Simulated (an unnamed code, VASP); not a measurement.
## One calculation of NaCu2Mo, two programs

```xyz
4
Lattice="4.8814 0.0000 0.0000 0.0000 4.8814 0.0000 0.0000 0.0000 2.5378" Properties=species:S:1:pos:R:3 pbc="T T T"
Na    0.0000    0.0000    0.0000
Cu    2.4407    0.0000    1.2689
Cu    0.0000    2.4407    1.2689
Mo    2.4407    2.4407    0.0000
```

Change from the starting cell: species swapped into the ErIn2Sn type (P4/mmm, No. 123).

Alike in both runs: task relaxation of cell and atoms; functional PBE; k mesh 10 × 10 × 18; occupations gaussian, width 0.1 eV; no spin polarisation.

```csv
,VASP,unnamed code
version,VASP 6.6.1,unnamed code
potentials or method,"VASP PAW PBE potentials, release 64 (Na_pv, Cu, Mo_sv)","scalar-relativistic, plane waves, PAW"
plane-wave cutoff (eV),600,420
valence electrons in the cell,43,61
```

|  | VASP | unnamed code | unnamed code less VASP |
| --- | --- | --- | --- |
| gap on the k mesh at the Fermi level, each at its own relaxed structure (eV) | none | none | - |
| relaxed volume (Å³/atom) | 15.16 | 15.11 | -0.057 |
| relaxed length of the cell vector where the two differ most in proportion (Å) | 2.536 | 2.533 | -0.0034 |

A gap of «none» marks a metal or a gap that the smearing closes. VASP's potentials hold 43 valence electrons a cell and the unnamed code's 61, so a difference there can come from the potentials and not from the codes.

Run times:

- unnamed code: 43 s of wall time on 1 thread of an AMD EPYC 9R45 (Zen 5), started by `dft run input.yaml --threads 1 --pin off --max-ram 2048MiB --backend cpu --events-out ev --progress --plain --runs-dir out`.

Each run was timed once on a host shared with other jobs, which can slow it. The unnamed code's time covers its whole relaxation, of 4 steps. The unnamed code was a development build. These times show the scale of the cost.
